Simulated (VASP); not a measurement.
# Ba4ZrO6 (R-3c) in VASP: electric field gradients with r2SCAN

Aim: the electric field gradients of Ba4ZrO6 with r2SCAN.

Program: VASP 6.6.1. These are calculated values, not measurements. Logs are shortened: lines on timing, memory, paths and dates and some standing lists are left out, and cuts for length are marked.

## (1) The cell of the first run

Symmetry: R-3c, No. 167, trigonal system. The conventional cell has a = 10.553 Å, b = 10.553 Å, c = 13.067 Å, α = 90.00°, β = 90.00°, γ = 120.00°. Within 3.8 Å of Ba (site symmetry 2) lie 8 O at 2.85 to 2.98 Å and 2 Zr at 3.54 Å. Within 3.5 Å of Ba (site symmetry 32) lie 6 O at 2.67 Å and 2 Zr at 3.27 Å. Within 2.9 Å of Zr (site symmetry -3) lie 6 O at 2.17 Å. Within 2.9 Å of O (site symmetry 1) lie 1 Zr at 2.17 Å and 3 Ba at 2.67 to 2.86 Å.

## (2) Electric field gradients, r2SCAN

Contents of POSCAR:

```
Ba4ZrO6
1.0
    5.2763245156      3.0462873794      4.3556825457
   -5.2763245156      3.0462873794      4.3556825457
    0.0000000000     -6.0925747588      4.3556825457
Ba Zr O
8 2 12
Direct
    0.1140610000      0.3859390000      0.7500000000
    0.2500000000      0.8859390000      0.6140610000
    0.6140610000      0.2500000000      0.8859390000
    0.2500000000      0.2500000000      0.2500000000
    0.7500000000      0.7500000000      0.7500000000
    0.3859390000      0.7500000000      0.1140610000
    0.7500000000      0.1140610000      0.3859390000
    0.8859390000      0.6140610000      0.2500000000
    0.5000000000      0.5000000000      0.5000000000
    0.0000000000      0.0000000000      0.0000000000
    0.0576400000      0.7265160000      0.9256640000
    0.2734840000      0.0743360000      0.9423600000
    0.4423600000      0.5743360000      0.7734840000
    0.0743360000      0.9423600000      0.2734840000
    0.2265160000      0.5576400000      0.4256640000
    0.4256640000      0.2265160000      0.5576400000
    0.5743360000      0.7734840000      0.4423600000
    0.7734840000      0.4423600000      0.5743360000
    0.9256640000      0.0576400000      0.7265160000
    0.5576400000      0.4256640000      0.2265160000
    0.7265160000      0.9256640000      0.0576400000
    0.9423600000      0.2734840000      0.0743360000
```

Contents of INCAR.step1:

```
PREC = Accurate
ENCUT = 520
ISMEAR = -1
SIGMA = 0.02
LREAL = Auto
LASPH = True
NELM = 100
NBANDS = 105
GGA = PE
ALGO = Normal
EDIFF = 1E-4
LWAVE = True
LCHARG = False
```

Contents of INCAR.step2:

```
PREC = Accurate
ENCUT = 520
EDIFF = 1E-8
ISMEAR = -1
SIGMA = 0.02
LREAL = Auto
LASPH = True
NELM = 100
ALGO = Normal
ISIF = 2
LWAVE = False
LCHARG = False
METAGGA = R2SCAN
LMIXTAU = True
LEFG = True
NBANDS = 105
ISTART = 1
```

Contents of KPOINTS:

```
regular mesh
0
Gamma
  3 3 3
```

Potentials or basis: VASP PAW PBE potentials, release 64 (Ba_sv, Zr_sv, O).

Started as:

```bash
cat potpaw_PBE.64/Ba_sv/POTCAR potpaw_PBE.64/Zr_sv/POTCAR potpaw_PBE.64/O/POTCAR > POTCAR
cp INCAR.step1 INCAR
mpirun -np 1 vasp_std > vasp.out
cp INCAR.step2 INCAR
mpirun -np 1 vasp_std > vasp.out
```

OUTCAR:

```text
PREC = Accurate
   ENCUT = 520
   EDIFF = 1E-8
   ISMEAR = -1
   LREAL = Auto
   LASPH = True
   NELM = 100
   ISIF = 2
   METAGGA = R2SCAN
   ISTART = 1

 ion  position               nearest neighbor table
   1  0.114  0.386  0.750-  13 2.85  19 2.85  15 2.86  22 2.86  11 2.91  18 2.91  16 2.98  12 2.98
                             9 3.54  10 3.54   5 3.84   4 4.01   4 4.01   2 4.01   3 4.01   2 4.01
   2  0.250  0.886  0.614-  12 2.85  15 2.85  17 2.86  19 2.86  16 2.91  14 2.91  11 2.98  13 2.98
                            10 3.54   9 3.54   4 3.84   6 4.01   6 4.01   1 4.01   5 4.01   1 4.01
   3  0.614  0.250  0.886-  16 2.85  22 2.85  21 2.86  13 2.86  12 2.91  20 2.91  18 2.98  19 2.98
                             9 3.54  10 3.54   4 3.84   7 4.01   7 4.01   1 4.01   5 4.01   5 4.01
   4  0.250  0.250  0.250-  14 2.67  20 2.67  16 2.67  12 2.67  15 2.67  22 2.67   9 3.27  10 3.27
                             2 3.84   3 3.84   8 3.84   1 4.01   1 4.01   6 4.01   7 4.01   6 4.01
   5  0.750  0.750  0.750-  13 2.67  19 2.67  17 2.67  21 2.67  11 2.67  18 2.67   9 3.27  10 3.27
                             6 3.84   7 3.84   1 3.84   8 4.01   8 4.01   2 4.01   3 4.01   3 4.01
   6  0.386  0.750  0.114-  17 2.85  11 2.85  12 2.86  20 2.86  21 2.91  13 2.91  15 2.98  14 2.98
                             9 3.54  10 3.54   5 3.84   2 4.01   2 4.01   4 4.01   8 4.01   8 4.01
   7  0.750  0.114  0.386-  21 2.85  18 2.85  16 2.86  14 2.86  17 2.91  19 2.91  22 2.98  20 2.98
                            10 3.54   9 3.54   5 3.84   3 4.01   3 4.01   8 4.01   4 4.01   8 4.01
   8  0.886  0.614  0.250-  14 2.85  20 2.85  18 2.86  11 2.86  15 2.91  22 2.91  21 2.98  17 2.98
                             9 3.54  10 3.54   4 3.84   5 4.01   5 4.01   6 4.01   7 4.01   7 4.01
   9  0.500  0.500  0.500-  13 2.17  20 2.17  17 2.17  16 2.17  18 2.17  15 2.17   4 3.27   5 3.27
                             1 3.54   8 3.54   6 3.54   3 3.54   7 3.54   2 3.54
  10  0.000  0.000  0.000-  14 2.17  19 2.17  12 2.17  21 2.17  11 2.17  22 2.17   4 3.27   5 3.27
                             1 3.54   8 3.54   7 3.54   2 3.54   3 3.54   6 3.54
  11  0.058  0.727  0.926-  10 2.17   5 2.67   6 2.85   8 2.86   1 2.91   2 2.98
  12  0.273  0.074  0.942-  10 2.17   4 2.67   2 2.85   6 2.86   3 2.91   1 2.98
  13  0.442  0.574  0.773-   9 2.17   5 2.67   1 2.85   3 2.86   6 2.91   2 2.98
  14  0.074  0.942  0.273-  10 2.17   4 2.67   8 2.85   7 2.86   2 2.91   6 2.98
  15  0.227  0.558  0.426-   9 2.17   4 2.67   2 2.85   1 2.86   8 2.91   6 2.98
  16  0.426  0.227  0.558-   9 2.17   4 2.67   3 2.85   7 2.86   2 2.91   1 2.98
  17  0.574  0.773  0.442-   9 2.17   5 2.67   6 2.85   2 2.86   7 2.91   8 2.98
  18  0.773  0.442  0.574-   9 2.17   5 2.67   7 2.85   8 2.86   1 2.91   3 2.98
  19  0.926  0.058  0.727-  10 2.17   5 2.67   1 2.85   2 2.86   7 2.91   3 2.98
  20  0.558  0.426  0.227-   9 2.17   4 2.67   8 2.85   6 2.86   3 2.91   7 2.98
  21  0.727  0.926  0.058-  10 2.17   5 2.67   7 2.85   3 2.86   6 2.91   8 2.98
  22  0.942  0.273  0.074-  10 2.17   4 2.67   3 2.85   1 2.86   8 2.91   7 2.98

  LATTYP: Found a trigonal (rhomboedric) cell.
 ALAT       =     7.4894217154
 COS(alpha) =     0.0073493720

  Lattice vectors:

 A1 = (   5.2763245156,   3.0462873794,   4.3556825457)
 A2 = (  -5.2763245156,   3.0462873794,   4.3556825457)
 A3 = (   0.0000000000,  -6.0925747588,   4.3556825457)

Analysis of symmetry for initial positions (statically):
=====================================================================
 Subroutine PRICEL returns:
 Original cell was already a primitive cell.

 Routine SETGRP: Setting up the symmetry group for a
 trigonal (rhombohedral) supercell.

 Subroutine GETGRP returns: Found 12 space group operations
 (whereof  6 operations were pure point group operations)
 out of a pool of 12 trial point group operations.

The static configuration has the point symmetry S_6 .
 The point group associated with its full space group is D_3d.

Analysis of symmetry for dynamics (positions and initial velocities):
=====================================================================
 Subroutine PRICEL returns:
 Original cell was already a primitive cell.

 Routine SETGRP: Setting up the symmetry group for a
 trigonal (rhombohedral) supercell.

 Subroutine GETGRP returns: Found 12 space group operations
 (whereof  6 operations were pure point group operations)
 out of a pool of 12 trial point group operations.

The dynamic configuration has the point symmetry S_6 .
 The point group associated with its full space group is D_3d.

 Subroutine INISYM returns: Found 12 space group operations
 (whereof  6 operations are pure point group operations),
 and found     1 'primitive' translations

[... 136 lines left out ...]
  volume/ion in A,a.u.               =      19.09       128.85
  Fermi-wavevector in a.u.,A,eV,Ry     =   1.225018  2.314948 20.417840  1.500669
  Thomas-Fermi vector in A             =   2.360071
   LORBIT       =      0    0 simple, 1 ext, 2 COOP (PROOUT), +10 PAW based schemes
   METAGGA = R2SCAN    functional components
   LHFCALC =     F    Hartree Fock is set to
   AEXX    =    0.0000 exact exchange contribution
   IVDW    =     0    specifies the selected vdW correction
   LEPSILON=     F    determine dielectric tensor
   LRPA    =     F    only Hartree local field effects (RPA)
 non-spin polarized calculation
  energy-cutoff  :      520.00
  volume of cell :      420.06
 maximum number of plane-waves:     11374
   NGX = 27   NGY = 27   NGZ = 27

 number of electron     176.0000096 magnetization

 Free energy of the ion-electron system (eV)
  ---------------------------------------------------
  ext. energy  EPLUGINS =         0.00000000
  ---------------------------------------------------
  free energy    TOTEN  =      -396.12484592 eV

  energy without entropy =     -396.12484592  energy(sigma->0) =     -396.12484592

 E-fermi :   2.5620     XC(G=0): -10.3467

 val. band max:        2.0190991906   @ k =   0.0000   0.0000   0.0000
 cond. band min:       5.5387180128   @ k =   0.0000   0.0000   0.0000
 fundamental gap:      3.5196188223
 Fermi energy:         2.5619924033

 k-point     1 :       0.0000    0.0000    0.0000
  band No.  band energies     occupation
      1     -46.7775      2.00000
      2     -46.7775      2.00000
      3     -24.5308      2.00000
      4     -24.5013      2.00000
      5     -24.4673      2.00000
      6     -24.4673      2.00000
[... 607 lines left out ...]
     99       7.6459      0.00000
    100       7.8199      0.00000
 [bands above 100 left out]

------------------------ aborting loop because EDIFF is reached ----------------------------------------

  FORCE on cell =-STRESS in cart. coord.  units (eV):
  Direction    XX          YY          ZZ          XY          YZ          ZX
  --------------------------------------------------------------------------------------
  -------------------------------------------------------------------------------------
  Total       -5.8813552     -5.8813552     -5.7017052      0.0000000      0.0000000     -0.0000000
  in kB      -22.4325245    -22.4325245    -21.7473080      0.0000000      0.0000000     -0.0000000
  external PRESSURE =     -22.2041190 kB  Pullay stress =       0.0000000 kB

 VOLUME and BASIS-vectors are now :
 -----------------------------------------------------------------------------
  energy-cutoff  :      520.00
  volume of cell :      420.06
      direct lattice vectors                 reciprocal lattice vectors
     5.276324516  3.046287379  4.355682546     0.094762936  0.054711406  0.076528381
    -5.276324516  3.046287379  4.355682546    -0.094762936  0.054711406  0.076528381
     0.000000000 -6.092574759  4.355682546     0.000000000 -0.109422813  0.076528381

 POSITION                                       TOTAL-FORCE (eV/Angst)
 -----------------------------------------------------------------------------------
     -1.43452     -3.04629      5.44460        -0.071845      0.000000     -0.000000
     -3.35542     -0.28082      7.62244        -0.035923      0.062220     -0.000000
      1.92090     -2.76547      7.62244        -0.035923     -0.062220     -0.000000
      0.00000      0.00000      3.26676         0.000000      0.000000     -0.000000
      0.00000      0.00000      9.80029         0.000000      0.000000     -0.000000
     -1.92090      2.76547      5.44460         0.035923      0.062220     -0.000000
[... 14 lines left out ...]
     -1.05077      4.68184      7.44743         0.153900      0.213110      0.199685
      3.52921      3.25091      5.61961         0.261508     -0.026726     -0.199685
 -----------------------------------------------------------------------------------
    total drift:                                0.000000     -0.000000      0.000000

  FREE ENERGIE OF THE ION-ELECTRON SYSTEM (eV)
  ---------------------------------------------------
  free  energy   TOTEN  =      -396.1248459249 eV

  energy  without entropy=     -396.1248459249  energy(sigma->0) =     -396.12484592

 Electric field gradients (V/A^2)
---------------------------------------------------------------------
 ion       V_xx      V_yy      V_zz      V_xy      V_xz      V_yz
---------------------------------------------------------------------
   1      52.661   -71.215    18.553     0.000     0.000   -98.247
   2     -40.246    21.692    18.553   -53.640    85.084    49.123
   3     -40.246    21.692    18.553    53.640   -85.084    49.123
   4     184.542   184.542  -369.085    -0.000    -0.000    -0.000
   5     184.542   184.542  -369.085    -0.000     0.000    -0.000
   6     -40.246    21.692    18.553    53.640   -85.084    49.123
[... 14 lines left out ...]
  21       8.368    -7.209    -1.159    -5.610     1.150     4.069
  22      -8.173     9.332    -1.159    -3.940    -4.099    -1.039
---------------------------------------------------------------------

 Electric field gradients after diagonalization (V/A^2)
 (convention: |V_zz| > |V_xx| > |V_yy|)
----------------------------------------------------------------------
 ion       V_xx      V_yy      V_zz     asymmetry (V_yy - V_xx)/ V_zz
----------------------------------------------------------------------
   1      81.683    52.661  -134.345       0.216
   2      81.683    52.661  -134.345       0.216
   3      81.683    52.661  -134.345       0.216
   4     184.542   184.542  -369.085       0.000
   5     184.542   184.542  -369.085       0.000
   6      81.683    52.661  -134.345       0.216
[... 14 lines left out ...]
  21      10.180     0.679   -10.860       0.875
  22      10.180     0.679   -10.860       0.875
----------------------------------------------------------------------

           NMR quadrupolar parameters

 Cq : quadrupolar parameter    Cq=e*Q*V_zz/h
 eta: asymmetry parameters     (V_yy - V_xx)/ V_zz
 Q  : nuclear electric quadrupole moment in mb (millibarn)
----------------------------------------------------------------------
 ion       Cq(MHz)       eta       Q (mb)
----------------------------------------------------------------------
   1      -0.325       0.216       1.000
   2      -0.325       0.216       1.000
   3      -0.325       0.216       1.000
   4      -0.892       0.000       1.000
   5      -0.892       0.000       1.000
   6      -0.325       0.216       1.000
[... 14 lines left out ...]
  21      -0.026       0.875       1.000
  22      -0.026       0.875       1.000
----------------------------------------------------------------------
```

It took 17 min on 1 thread of Intel Xeon Platinum 8488C (Sapphire Rapids), shared host; peak memory 0.58 GiB.

Results:

- Free energy: -396.1248 eV
- Pressure: -2.2 GPa
- Largest force: 0.330 eV/Å
- Band gap on the k mesh: 3.52 eV, direct

Forces in eV/Å, atoms in the order of the input:
```
Ba  -0.072  0.000  0.000
Ba  -0.036  0.062  0.000
Ba  -0.036 -0.062  0.000
Ba   0.000  0.000  0.000
Ba   0.000  0.000  0.000
Ba   0.036  0.062  0.000
Ba   0.036 -0.062  0.000
Ba   0.072  0.000  0.000
Zr   0.000  0.000  0.000
Zr   0.000  0.000  0.000
O   -0.262  0.027  0.200
O   -0.154 -0.213 -0.200
O    0.108  0.240 -0.200
O   -0.108  0.240 -0.200
O    0.262  0.027  0.200
O   -0.154  0.213  0.200
O    0.154 -0.213 -0.200
O   -0.262 -0.027 -0.200
O    0.108 -0.240  0.200
O   -0.108 -0.240  0.200
O    0.154  0.213  0.200
O    0.262 -0.027 -0.200
```

Electric field gradients, principal values (V/Å²):
```tsv
atom	least	middle	greatest (by size)
1 Ba	52.661	81.683	-134.345
2 Ba	52.661	81.683	-134.345
3 Ba	52.661	81.683	-134.345
4 Ba	184.542	184.542	-369.085
5 Ba	184.542	184.542	-369.085
6 Ba	52.661	81.683	-134.345
7 Ba	52.661	81.683	-134.345
8 Ba	52.661	81.683	-134.345
9 Zr	1.172	1.172	-2.345
10 Zr	1.172	1.172	-2.345
11 O	0.679	10.180	-10.860
12 O	0.679	10.180	-10.860
13 O	0.679	10.180	-10.860
14 O	0.679	10.180	-10.860
15 O	0.679	10.180	-10.860
16 O	0.679	10.180	-10.860
17 O	0.679	10.180	-10.860
18 O	0.679	10.180	-10.860
19 O	0.679	10.180	-10.860
20 O	0.679	10.180	-10.860
21 O	0.679	10.180	-10.860
22 O	0.679	10.180	-10.860
```

Caveat: without QUAD_EFG the Cq values of the log hold for a quadrupole moment of 1 mb, not for the nuclei; the PAW data sets were made with another functional, which shifts forces and pressure a little; spin-orbit coupling is left out, which moves the levels of the heavy elements.
